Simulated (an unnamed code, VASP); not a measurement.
Two plane-wave programs on PbS

The input POSCAR:

```
PbS
1.0
    0.0805752171      3.0080632398      3.0080632398
    3.0080632398      0.0805752171      3.0080632398
    3.0080632398      3.0080632398      0.0805752171
Pb S
1 1
Direct
    0.0000000000      0.0000000000      0.0000000000
    0.5000000000      0.5000000000      0.5000000000
```

File INCAR.step1:

```
ALGO     = Normal         # electronic algorithm
EDIFF    = 1E-4           # SCF threshold, eV
ENCUT    = 520            # plane-wave cutoff, eV
GGA      = PE             # functional
GGA_COMPAT= F            
ISMEAR   = -1             # smearing method
LASPH    = T              # aspherical terms in the spheres
LCHARG   = F              # write CHGCAR
LNONCOLLINEAR= T              # non-collinear magnetism
LREAL    = F              # projectors in reciprocal space
LSORBIT  = T              # spin-orbit coupling
LWAVE    = T              # write WAVECAR
MAGMOM   = 0 0 0 0 0 0    # initial moments
NBANDS   = 32             # bands
NELM     = 150            # most SCF steps
PREC     = Accurate       # precision mode
SIGMA    = 0.02           # smearing width, eV
```

Contents of INCAR.step2:

```
ALGO     = Normal         # electronic algorithm
EDIFF    = 1E-6           # SCF threshold, eV
ENCUT    = 520            # plane-wave cutoff, eV
GGA_COMPAT= F            
ISIF     = 2              # what is computed and relaxed
ISMEAR   = -1             # smearing method
ISTART   = 1            
LASPH    = T              # aspherical terms in the spheres
LCHARG   = F              # write CHGCAR
LMIXTAU  = T            
LNONCOLLINEAR= T              # non-collinear magnetism
LORBIT   = 11             # projections on sites
LORBMOM  = T            
LREAL    = F              # projectors in reciprocal space
LSORBIT  = T              # spin-orbit coupling
LWAVE    = F              # write WAVECAR
MAGMOM   = 0 0 0 0 0 0    # initial moments
METAGGA  = R2SCAN         # meta-GGA
NBANDS   = 32             # bands
NELM     = 150            # most SCF steps
PREC     = Accurate       # precision mode
SIGMA    = 0.02           # smearing width, eV
```

The input KPOINTS:

```
k-points
0
Gamma
  8 8 8
```

Input for the unnamed code:

```yaml
crystal:
  lattice:
    - [0.0805752171, 3.0080632398, 3.0080632398]
    - [3.0080632398, 0.0805752171, 3.0080632398]
    - [3.0080632398, 3.0080632398, 0.0805752171]
  atoms:
    - { symbol: Pb, position: [0.0, 0.0, 0.0] }
    - { symbol: S, position: [0.5, 0.5, 0.5] }
kpoints:
  mp_grid: { grid: [8, 8, 8] }
  band_path:
    path:
      - [0.0, 0.0, 0.0]
      - [0.5, 0.0, 0.5]
      - [0.625, 0.25, 0.625]
      - [0.375, 0.375, 0.75]
      - [0.5, 0.5, 0.5]
      - [0.5, 0.25, 0.75]
      - [0.0, 0.0, 0.5]
    npoints: 1
hamiltonian:
  xc: r2scan
scf:
  occupations: { method: fermi_dirac, width: 0.02 }
  n_extra_bands: 8
magnetization:
  noncollinear: true
  spin_orbit: true
output:
  forces: true
  stress: true
  eigenvalues: true
```

Change from the starting cell: epitaxial_111 strain -2.0%.

Alike in both runs: task single point; functional r2SCAN; k mesh 8 × 8 × 8; occupations fermi-dirac, width 0.02 eV; non-collinear spin, spin-orbit coupling.

|  | VASP | unnamed code |
| --- | --- | --- |
| version | VASP 6.6.1 | unnamed code |
| potentials or method | VASP PAW PBE potentials, release 64 (Pb_d, S) | plane waves, PAW |
| plane-wave cutoff (eV) | 520 | 500 |
| valence electrons in the cell | 20 | 20 |

The unnamed code gave:

* pressure (GPa): 0.7
* traceless stress, the component that is largest in VASP (GPa): -0.53

**Question.** What did VASP give for the same quantities?

**Answer.** Pressure (GPa): 0.9; traceless stress, the component that is largest in VASP (GPa): -0.54.

VASP's potentials were made for PBE, not for r2SCAN. The functional is the same, so the differences come from potentials, cutoffs and numerics.

Time and hardware:

|  | unnamed code | VASP |
| --- | --- | --- |
| wall time | 9.7 s | not given |
| run on | 2 threads | 1 core |
| processor | AMD EPYC 7R13 (Zen 3) | Intel Xeon 8259CL |
| GPUs | 1 NVIDIA H100 GPU | none |
| launch command | not recorded | `mpirun -np 1 vasp_ncl > vasp.out` |

Each time is that of a single run on a shared host, so it is rough. A run may also have computed things that aren't shown. The unnamed code was a development build. These times show the scale of the cost.
